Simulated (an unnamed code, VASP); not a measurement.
Two plane-wave programs on ScIn3As

Contents of INCAR:

```
SYSTEM = ScIn3As
PREC     = Accurate       ! precision mode
ENCUT    = 600            ! plane-wave cutoff, eV
EDIFF    = 1E-7           ! SCF threshold, eV
ISMEAR   = 0              ! smearing method
SIGMA    = 0.2            ! smearing width, eV
LREAL    = .FALSE.        ! projectors in reciprocal space
LASPH    = .TRUE.         ! aspherical terms in the spheres
NELM     = 80             ! most SCF steps
ALGO     = Normal         ! electronic algorithm
ISIF     = 3              ! what is computed and relaxed
LWAVE    = .FALSE.        ! write WAVECAR
LCHARG   = .FALSE.        ! write CHGCAR
GGA      = PE             ! functional
IBRION   = 2              ! ionic algorithm
NSW      = 36             ! ionic steps
EDIFFG   = -0.08          ! ionic threshold
```

Contents of KPOINTS:

```
regular mesh
0
G
  3 3 3
  0 0 0
```

The input POSCAR:

```
ScIn3As
1.0
    5.7933585600      0.0000000000      0.0000000000
   -2.8966792800      5.0171956900      0.0000000000
    0.0000000000      0.0000000000      5.0422181700
Sc In As
1 3 1
Direct
    0.0000000000      0.0000000000      0.0000000000
    0.4100973200      0.0000000000      0.0000000000
    0.0000000000      0.4100973200      0.0000000000
    0.5899026800      0.5899026800      0.0000000000
    0.0000000000      0.0000000000      0.5000000000
```

Input for the unnamed code:

```yaml
crystal:
  lattice:
    - [5.79335856, 0.0, 0.0]
    - [-2.89667928, 5.01719569, 0.0]
    - [0.0, 0.0, 5.04221817]
  atoms:
    - { symbol: Sc, position: [0.0, 0.0, 0.0] }
    - { symbol: In, position: [0.41009732, 0.0, 0.0] }
    - { symbol: In, position: [0.0, 0.41009732, 0.0] }
    - { symbol: In, position: [0.58990268, 0.58990268, 0.0] }
    - { symbol: As, position: [0.0, 0.0, 0.5] }
basis:
  ecutwfc: 420
kpoints:
  mp_grid: { grid: [3, 3, 3] }
hamiltonian:
  xc: pbe
scf:
  occupations: { method: gaussian, width: 0.2 }
  lower_state_search: "off"
output:
  forces: true
  stress: true
  eigenvalues: true
relax:
  adjacent_minimum: "off"
  f_tol: 0.08
  max_steps: 16
  cell: { stress_tol: 0.8 }
```

Alike in both runs: task relaxation of cell and atoms; functional PBE; k mesh 3 × 3 × 3; occupations gaussian, width 0.2 eV; no spin polarisation.

```csv
,VASP,unnamed code
version,VASP 6.6.1,unnamed code
potentials or method,"VASP PAW PBE potentials, release 64 (Sc_sv, In_d, As)","scalar-relativistic, plane waves, PAW"
plane-wave cutoff (eV),600,420
valence electrons in the cell,55,65
```

The unnamed code gave:

```
gap on the k mesh at the Fermi level, each at its own relaxed structure (eV)  : none
relaxed volume (Å³/atom)                                                      : 33.56
relaxed length of the cell vector where the two differ most in proportion (Å) : 6.150
```

**Question.** Estimate VASP's values.

**Answer.** gap on the k mesh at the Fermi level, each at its own relaxed structure (eV): none; relaxed volume (Å³/atom): 33.40; relaxed length of the cell vector where the two differ most in proportion (Å): 6.126.

A gap of «none» marks a metal or a gap that the smearing closes. VASP's potentials hold 55 valence electrons a cell and the unnamed code's 65, so a difference there can come from the potentials and not from the codes.

The k mesh is coarse, so the values compare programs but aren't converged.

How long it took:

|  | unnamed code | VASP |
| --- | --- | --- |
| wall time | 46 s | not given |
| run on | 1 thread | 1 core |
| processor | Intel Xeon at 2.5 GHz (Skylake/Cascade Lake) | virtual AMD Turin |
| launch command | `dft run input.yaml --threads 1 --pin off --max-ram 2560MiB --backend cpu --events-out ev --progress --plain --runs-dir out` | `mpirun -np 1 vasp_std > vasp.out` |

Each run was timed once on a shared host, so it is rough. The unnamed code's time covers its whole relaxation, of 6 steps. The unnamed code was a development build. These times show the scale of the cost.
